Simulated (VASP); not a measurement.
Runs of VASP 6.6.1 on Ta. The structure is that of space group I4/mmm (No. 139), or close to it. The cells are those of the table. 

```tsv
cell	further INCAR settings	gap on the mesh (eV)	pressure (GPa)
a = 2.726 Å, angles 112.2, 106.0, 110.3°, 1 atom	ALGO = Fast; EDIFF = 1e-06; NBANDS = 12	none	(b)
a = 2.692 Å, angles 114.3, 104.9, 109.3°, 1 atom	ALGO = Fast; EDIFF = 1e-06; NBANDS = 12	none	(a)
a = 2.714 Å, angles 108.8, 105.6, 114.1°, 1 atom	ALGO = Fast; EDIFF = 1e-07; NBANDS = 12	none	40.1
a = 2.670 Å, angles 107.4, 104.2, 117.1°, 1 atom	ALGO = Fast; EDIFF = 1e-06; NBANDS = 12	none	64.1
a = 2.743 Å, angles 103.4, 106.6, 118.9°, 1 atom	ALGO = Fast; EDIFF = 1e-07; NBANDS = 12	none	38.1
a = 2.680 Å, angles 110.9, 104.5, 113.1°, 1 atom	ALGO = Fast; EDIFF = 1e-06; NBANDS = 12	none	54.8
```

Alike in all rows: task single point; level PBEsol; potentials or basis VASP PAW PBE potentials, release 64 (Ta_pv); no spin polarisation; k mesh 20 × 20 × 20; cutoff (eV) 520; smearing gaussian 0.15 eV.

**Question.** Estimate the missing entries.

**Answer.** (a) 49.5; (b) 34.9.

Caveats: the PAW data sets were made with another functional, which shifts forces and pressure a little; spin-orbit coupling is left out, which moves the levels of the heavy elements; the stress differs along the axes, from 28 to 40 GPa (at least some runs); the stress differs along the axes, from 40 to 58 GPa (at least some runs); the stress differs along the axes, from 33 to 48 GPa (at least some runs); the stress differs along the axes, from 51 to 83 GPa (at least some runs); the stress differs along the axes, from 27 to 56 GPa (at least some runs).

A k mesh can miss the band edges, and the runs leave out spin-orbit coupling on Ta.

A gap of «none» marks levels without a gap at the run's occupations.

Cost: 6 timed runs behind this (PBEsol single point) took 2 to 2.4 min of wall time each (median 2.2 min), on one MPI rank of Intel Xeon Platinum 8559C (Emerald Rapids). Launch command: `mpirun -np 1 vasp_std > vasp.out`. The hosts were shared with other jobs.
